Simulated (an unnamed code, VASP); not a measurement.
## Cu: VASP beside the unnamed code

Contents of INCAR:

```
SYSTEM = Cu
  ALGO = Fast
  EDIFF = 1E-7
  EDIFFG = -0.01
  ENCUT = 600
  GGA = RP
  IBRION = 2
  ISIF = 3
  ISMEAR = -1
  LASPH = .True.
  LCHARG = .False.
  LREAL = .False.
  LWAVE = .False.
  NELM = 80
  NSW = 60
  PREC = Accurate
  SIGMA = 0.05
```

The input KPOINTS:

```
k-points
0
Gamma
  12 12 4
  0 0 0
```

POSCAR

```
Cu
1.0
    2.5307640267      0.0000000000      0.0000000000
   -1.2653820134      2.1917059381      0.0000000000
    0.0000000000      0.0000000000      8.2618150800
Cu
4
Direct
    0.6666666667      0.3333333333      0.7500000000
    0.0000000000      0.0000000000      0.5000000000
    0.3333333333      0.6666666667      0.2500000000
    0.0000000000      0.0000000000      0.0000000000
```

File input.yaml:

```yaml
crystal:
  lattice:
    - [2.5307640267, 0.0, 0.0]
    - [-1.2653820134, 2.1917059381, 0.0]
    - [0.0, 0.0, 8.26181508]
  atoms:
    - { symbol: Cu, position: [0.6666666667, 0.3333333333, 0.75] }
    - { symbol: Cu, position: [0.0, 0.0, 0.5] }
    - { symbol: Cu, position: [0.3333333333, 0.6666666667, 0.25] }
    - { symbol: Cu, position: [0.0, 0.0, 0.0] }
hamiltonian:
  xc: rpbe
  pseudopotentials: { kind: paw }
kpoints:
  mp_grid: { grid: [12, 12, 4] }
scf:
  occupations: { method: fermi_dirac, width: 0.05 }
output:
  forces: true
  stress: true
  eigenvalues: true
  write_density: true
  write_potential: true
  elf: true
  volumetric_format: npy
relax:
  f_tol: 0.01
  max_steps: 40
  cell: { stress_tol: 0.05 }
```

Alike in both runs: task relaxation of cell and atoms; functional RPBE; k mesh 12 × 12 × 4; occupations fermi-dirac, width 0.05 eV; no spin polarisation.

|  | VASP | unnamed code |
| --- | --- | --- |
| version | VASP 6.6.1 | unnamed code |
| potentials or method | VASP PAW PBE potentials, release 64 (Cu) | unnamed-code PAW |
| plane-wave cutoff (eV) | 600 | 420 |
| valence electrons in the cell | 44 | 76 |

|  | VASP | unnamed code | unnamed code less VASP |
| --- | --- | --- | --- |
| gap on the k mesh at the Fermi level, each at its own relaxed structure (eV) | none | none | - |
| relaxed volume (Å³/atom) | 12.47 | 12.41 | -0.063 |
| relaxed length of the cell vector where the two differ most in proportion (Å) | 8.474 | 8.456 | -0.0175 |

VASP's potentials were made for PBE, not for RPBE. A gap of «none» marks a metal or a gap that the smearing closes. VASP's potentials hold 44 valence electrons a cell and the unnamed code's 76, so a difference there can come from the potentials and not from the codes.

Noted on the unnamed code's run: the plane-wave basis is chosen anew once the cell has moved, so the energies of steps on either side of that aren't comparable.

Run times:

|  | VASP | unnamed code |
| --- | --- | --- |
| wall time | not given | 35 s |
| run on | 1 core | 2 threads |
| processor | AMD EPYC 9R45 (Zen 5) | Arm Neoverse V2 |
| launch command | `mpirun -np 1 vasp_std > vasp.out` | `dft run input.yaml --threads 2 --pin off --max-ram 5632MiB --backend cpu --events-out ev --progress --plain --runs-dir out` |

Each time is that of a single run on a shared host, so it is rough. The unnamed code's time covers its whole relaxation, of 8 steps. The unnamed code was a development build.
